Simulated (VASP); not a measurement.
The system is In3As.

```xyz
4
Lattice="4.6700 0.0000 0.0000 0.0000 4.6700 0.0000 0.0000 0.0000 4.6700" Properties=species:S:1:pos:R:3 pbc="T T T"
As    0.0000    0.0000    0.0000
In    0.0000    2.3350    2.3350
In    2.3350    0.0000    2.3350
In    2.3350    2.3350    0.0000
```

| Item | Value |
| --- | --- |
| Program | VASP 6.6.1 |
| Task | relaxation of cell and atoms |
| Functional | LDA |
| Potentials or basis | VASP PAW LDA potentials, release 64 (As, In_d) |
| Cutoff | 500 eV |
| k mesh | 4 × 4 × 4 |
| Occupations | gaussian, width 0.01 eV |
| Spin | no spin polarisation |

At the start: pressure -4.5 GPa; volume 25.46 Å³/atom.

Task: Where does the relaxation end?

Result: Over 3 steps the energy falls by 36.8 meV/atom and the volume is 23.05 Å³/atom (-9.5 %); space group Pm-3m (No. 221, to 0.1 Å) before and after.

Step by step:
```csv
step,energy change (eV),largest force (eV/Å),pressure (GPa),volume (Å³)
1,0.0000,0.0000,-4.47,101.85
2,-0.1467,0.0000,0.29,91.74
3,-0.1471,0.0000,0.00,92.19
```

Final structure:
```xyz
4
Lattice="4.5175 0.0000 0.0000 0.0000 4.5175 0.0000 0.0000 0.0000 4.5175" Properties=species:S:1:pos:R:3 pbc="T T T"
As    0.0000    0.0000    0.0000
In    0.0000    2.2587    2.2587
In    2.2587    0.0000    2.2587
In    2.2587    2.2587    0.0000
```

Timing: the LDA cell relaxation behind this (4 atoms in its input) took 49 s of wall time on one MPI rank of Intel Xeon 8481C. The command was `mpirun -np 1 vasp_std > vasp.out`. The host was shared with other jobs.
